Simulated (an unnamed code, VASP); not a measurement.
## Al in VASP and in the unnamed code

The input INCAR:

```
SYSTEM = Al
  ALGO = Normal
  EDIFF = 1E-6
  ENCUT = 520
  ISIF = 2
  ISMEAR = -1
  LASPH = .TRUE.
  LCHARG = .TRUE.
  LELF = .TRUE.
  LREAL = .FALSE.
  LVHAR = .TRUE.
  LWAVE = .FALSE.
  NBANDS = 8
  NELM = 100
  PREC = Accurate
  SIGMA = 0.1
```

The input KPOINTS:

```
k-points
0
G
  22 22 22
  0 0 0
```

The input POSCAR:

```
Al
1.0
    0.0000000000      2.0433621208      2.0433621208
    2.0433621208      0.0000000000      2.0433621208
    2.0433621208      2.0433621208      0.0000000000
Al
1
Direct
    0.0000000000      0.0000000000      0.0000000000
```

Input for the unnamed code:

```yaml
crystal:
  lattice:
    - [0.0, 2.0433621204, 2.0433621204]
    - [2.0433621204, 0.0, 2.0433621204]
    - [2.0433621204, 2.0433621204, 0.0]
  atoms:
    - { symbol: Al, position: [0.0, 0.0, 0.0] }
hamiltonian:
  xc: lda
  pseudopotentials:
    kind: paw
    paw:
      Al: "pseudopotentials/Al.paw"
basis:
  ecutwfc: 420
  fft_grid_basis: typed
kpoints:
  mp_grid: { grid: [22, 22, 22], shift: [0, 0, 0] }
magnetization:
  spin_polarized: false
scf:
  occupations: { method: fermi_dirac, width: 0.1 }
output:
  stress: true
```

Alike in both runs: task single point; functional LDA; k mesh 22 × 22 × 22; occupations fermi-dirac, width 0.1 eV; no spin polarisation.

|  | VASP | unnamed code |
| --- | --- | --- |
| version | VASP 6.6.1 | unnamed code |
| potentials or method | VASP PAW LDA potentials, release 64 (Al), cutoff 520 eV | plane waves (420 eV) with PAW, scalar-relativistic |
| valence electrons in the cell | 3 | 3 |

|  | VASP | unnamed code | unnamed code less VASP |
| --- | --- | --- | --- |
| pressure (GPa) | -5.3 | -5.4 | -0.03 |

LDA's correlation is that of Perdew and Zunger in VASP and of Perdew and Wang (1992) in the unnamed code.
